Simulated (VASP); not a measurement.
Here is a VASP 6.6.1 calculation.

File INCAR:

```
SYSTEM = Hf8HO16
PREC = Accurate ; ENCUT = 520
EDIFF = 1E-6 ; ISMEAR = -1
SIGMA = 0.01 ; LREAL = .False.
LASPH = .True. ; NELM = 120
ALGO = Normal ; ISIF = 2
LWAVE = .False. ; LCHARG = .False.
GGA = PE ; NELECT = 178.0
NBANDS = 106 ; GGA_COMPAT = .False.
```

Contents of KPOINTS:

```
Automatic mesh
0
Gamma
  1 1 1
  0 0 0
```

The input POSCAR:

```
Hf8HO16
1.0
   -3.6047748000      3.6047748000      5.2647067900
    3.6047748000     -3.6047748000      5.2647067900
    3.6047748000      3.6047748000     -5.2647067900
Hf O H
8 16 1
Direct
    0.0219682181      0.0528554436      0.5510620982
    0.0205910263      0.5095657084      0.0639550861
    0.4499069014      0.0138251236     -0.0160954548
    0.5401481657      0.5655439304      0.5679859003
    0.0065598599      0.0267189797      0.0532987243
    0.0223996286      0.5181196941      0.5295203504
    0.5491481004      0.0382213204      0.5498813030
    0.4947202793      0.5297522623      0.0525817614
    0.1112838966      0.4157692876      0.7969569984
   -0.0155324282      0.8107009398      0.1571266843
    0.5697260214      0.3533346531      0.2513867433
    0.6215627165      0.9171731935      0.8011132332
    0.3629901341      0.1781202201      0.6871083570
    0.3827910831      0.6749232105      0.2948197388
    0.9179508951      0.1746995686      0.3109007116
    0.8733109053      0.7105370450      0.6895017189
    0.1862621579      0.3787627068      0.2858252083
    0.1611834646      0.8081528403      0.5895593173
    0.6753412790      0.3665976037      0.6763738769
    0.6778152113      0.8687593423      0.2918727401
    0.3161915469     -0.0143907075      0.1649298577
    0.3912990799      0.6179312546      0.7861923413
    0.8881653599      0.1244844160      0.7874746379
    0.8001161755      0.4666369084      0.1467504053
    0.2284174235      0.1543735538     -0.0799824133
```

Potentials or basis: VASP PAW PBE potentials, release 64 (Hf_pv, O, H).

Run with:

```sh
$ cat potpaw_PBE.64/Hf_pv/POTCAR potpaw_PBE.64/O/POTCAR potpaw_PBE.64/H/POTCAR > POTCAR
$ mpirun -np 1 vasp_gam > vasp.out
```

Task: What does it give for the largest force?

Result: 0.108 eV/Å.

Forces in eV/Å, atoms in the order of the input:
```
Hf   0.000 -0.013  0.042
Hf   0.006  0.006 -0.041
Hf  -0.012 -0.044 -0.029
Hf  -0.032 -0.004  0.052
Hf  -0.004 -0.018 -0.055
Hf  -0.006 -0.015  0.020
Hf   0.013  0.042  0.055
Hf   0.026  0.000  0.016
O   -0.031  0.034 -0.025
O   -0.041  0.024  0.024
O   -0.011 -0.058 -0.034
O   -0.039 -0.007 -0.027
O   -0.014  0.010 -0.019
O   -0.030  0.021  0.016
O   -0.005  0.070  0.082
O   -0.006  0.035 -0.019
O    0.007 -0.040  0.012
O    0.086  0.023 -0.042
O    0.015 -0.032 -0.027
O    0.009  0.058 -0.046
O    0.035 -0.052  0.029
O    0.011 -0.010 -0.024
O    0.009 -0.035 -0.023
O    0.036  0.004  0.051
H   -0.020  0.002  0.013
```

Caveat: the k points lie up to 1.06 Å⁻¹ apart, too coarse for converged energies, forces and pressures; the cell carries a net charge on a neutralising background, which shifts energy and pressure.

Timing: the PBE single point behind this (25 atoms in its input) took 49 s of wall time on one MPI rank of Intel Xeon 8481C. The host was shared with other jobs.
